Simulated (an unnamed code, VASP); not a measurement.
**W18O: VASP beside the unnamed code**

File INCAR:

```
SYSTEM = W18O
PREC     = Accurate       ! precision mode
ENCUT    = 520            ! plane-wave cutoff, eV
EDIFF    = 1E-6           ! SCF threshold, eV
ISMEAR   = 1              ! smearing method
SIGMA    = 0.1            ! smearing width, eV
LREAL    = Auto         
LASPH    = .True.         ! aspherical terms in the spheres
NELM     = 120            ! most SCF steps
ALGO     = Normal         ! electronic algorithm
ISIF     = 2              ! what is computed and relaxed
LWAVE    = .False.        ! write WAVECAR
LCHARG   = .False.        ! write CHGCAR
GGA      = PE             ! functional
IVDW     = 12             ! dispersion correction
NBANDS   = 283            ! bands
GGA_COMPAT= .False.      
NELMDL   = -8
```

Contents of KPOINTS:

```
Automatic mesh
0
Gamma
  1 1 1
  0 0 0
```

POSCAR

```
W18O
1.0
    9.4800000000      0.0000000000      0.0000000000
    4.7400000000      6.7033722856      0.0000000000
    0.0000000000      0.0000000000     23.2033722856
W O
36 2
Direct
    0.8333333300      0.3333333300      0.1077429600
    0.1666666700      0.3333333300      0.1077429600
    0.5000000000      0.3333333300      0.1077429600
    0.8333333300      0.6666666700      0.1077429600
    0.1666666700      0.6666666700      0.1077429600
    0.5000000000      0.6666666700      0.1077429600
    0.8333333300      1.0000000000      0.1077429600
    0.1666666700      1.0000000000      0.1077429600
    0.5000000000      1.0000000000      0.1077429600
    0.0000000000      0.0000000000      0.2040417800
    0.3333333300      0.0000000000      0.2040417800
    0.6666666700      0.0000000000      0.2040417800
    0.0000000000      0.3333333300      0.2040417800
    0.3333333300      0.3333333300      0.2040417800
    0.6666666700      0.3333333300      0.2040417800
    0.0000000000      0.6666666700      0.2040417800
    0.3333333300      0.6666666700      0.2040417800
    0.6666666700      0.6666666700      0.2040417800
    0.8332986000      0.3332859600      0.3014435600
    0.1673467300      0.3317296900      0.3009750600
    0.4992540000      0.3349157300      0.3009746100
    0.8330363300      0.6674106200      0.3001607500
    0.1644032100      0.6682374700      0.3004312400
    0.4996921100      0.6680537600      0.3016682500
    0.8335376600      0.9992775800      0.3001570300
    0.1668750000      0.9986253200      0.3016614300
    0.5021231700      0.9984220000      0.3004138000
    0.0005263900      0.0001739300      0.3965761200
    0.3288416800      0.0099280100      0.3968230100
    0.6664467400     -0.0009322700      0.3936366500
   -0.0034883200      0.3412864100      0.3945711500
    0.3332548000      0.3333219700      0.3932267000
    0.6699882300      0.3254105300      0.3945965900
    0.0000625600      0.6675879500      0.3936904300
    0.3376665600      0.6567363500      0.3968267700
    0.6659836600      0.6664498900      0.3965775400
    0.1232141500      0.0939610900      0.4483025300
    0.5432717800      0.5727858200      0.4483127800
```

Input for the unnamed code:

```yaml
crystal:
  lattice:
    - [9.48, 0.0, 0.0]
    - [4.74, 6.7033722856, 0.0]
    - [0.0, 0.0, 23.2033722856]
  atoms:
    - { symbol: W, position: [0.83333333, 0.33333333, 0.10774296] }
    - { symbol: W, position: [0.16666667, 0.33333333, 0.10774296] }
    - { symbol: W, position: [0.5, 0.33333333, 0.10774296] }
    - { symbol: W, position: [0.83333333, 0.66666667, 0.10774296] }
    - { symbol: W, position: [0.16666667, 0.66666667, 0.10774296] }
    - { symbol: W, position: [0.5, 0.66666667, 0.10774296] }
    - { symbol: W, position: [0.83333333, 1.0, 0.10774296] }
    - { symbol: W, position: [0.16666667, 1.0, 0.10774296] }
    - { symbol: W, position: [0.5, 1.0, 0.10774296] }
    - { symbol: W, position: [0.0, 0.0, 0.20404178] }
    - { symbol: W, position: [0.33333333, 0.0, 0.20404178] }
    - { symbol: W, position: [0.66666667, 0.0, 0.20404178] }
    - { symbol: W, position: [0.0, 0.33333333, 0.20404178] }
    - { symbol: W, position: [0.33333333, 0.33333333, 0.20404178] }
    - { symbol: W, position: [0.66666667, 0.33333333, 0.20404178] }
    - { symbol: W, position: [0.0, 0.66666667, 0.20404178] }
    - { symbol: W, position: [0.33333333, 0.66666667, 0.20404178] }
    - { symbol: W, position: [0.66666667, 0.66666667, 0.20404178] }
    - { symbol: W, position: [0.8332986, 0.33328596, 0.30144356] }
    - { symbol: W, position: [0.16734673, 0.33172969, 0.30097506] }
    - { symbol: W, position: [0.499254, 0.33491573, 0.30097461] }
    - { symbol: W, position: [0.83303633, 0.66741062, 0.30016075] }
    - { symbol: W, position: [0.16440321, 0.66823747, 0.30043124] }
    - { symbol: W, position: [0.49969211, 0.66805376, 0.30166825] }
    - { symbol: W, position: [0.83353766, 0.99927758, 0.30015703] }
    - { symbol: W, position: [0.166875, 0.99862532, 0.30166143] }
    - { symbol: W, position: [0.50212317, 0.998422, 0.3004138] }
    - { symbol: W, position: [0.00052639, 0.00017393, 0.39657612] }
    - { symbol: W, position: [0.32884168, 0.00992801, 0.39682301] }
    - { symbol: W, position: [0.66644674, -0.00093227, 0.39363665] }
    - { symbol: W, position: [-0.00348832, 0.34128641, 0.39457115] }
    - { symbol: W, position: [0.3332548, 0.33332197, 0.3932267] }
    - { symbol: W, position: [0.66998823, 0.32541053, 0.39459659] }
    - { symbol: W, position: [6.256e-05, 0.66758795, 0.39369043] }
    - { symbol: W, position: [0.33766656, 0.65673635, 0.39682677] }
    - { symbol: W, position: [0.66598366, 0.66644989, 0.39657754] }
    - { symbol: O, position: [0.12321415, 0.09396109, 0.44830253] }
    - { symbol: O, position: [0.54327178, 0.57278582, 0.44831278] }
hamiltonian:
  xc: pbe
  dispersion: d3bj
kpoints:
  mp_grid: { grid: [1, 1, 1] }
scf:
  occupations: { method: methfessel_paxton, width: 0.1 }
  max_iter: 140
  lower_state_search: "off"
output:
  forces: true
```

Alike in both runs: task single point; functional PBE; dispersion D3(BJ); k mesh 1 × 1 × 1; occupations methfessel-paxton of order 1, width 0.1 eV; no spin polarisation.

|  | VASP | unnamed code |
| --- | --- | --- |
| version | VASP 6.6.1 | unnamed code |
| potentials or method | VASP PAW PBE potentials, release 64 (W_sv, O) | scalar-relativistic, plane waves, PAW |
| plane-wave cutoff (eV) | 520 | 420 |
| valence electrons in the cell | 516 | 516 |

VASP gave:

| Property | Result |
| --- | --- |
| rms of the force components (eV/Å) | 0.403 |

Task: Which values does the unnamed code return?

Result: rms of the force components (eV/Å): 0.399.

Atom by atom the forces differ by 0.033 eV/Å (rms over components).

The k mesh is coarse, so the values compare programs but aren't converged. Spin-orbit coupling is off throughout.

Cost of the runs:

- unnamed code: 12 s of wall time on 1 NVIDIA H100 GPU, with 2 threads of an AMD EPYC 7R13 (Zen 3).

Each time is that of a single run on a host shared with other jobs, which can slow it. A time includes anything else that the run computed. The unnamed code was a development build.
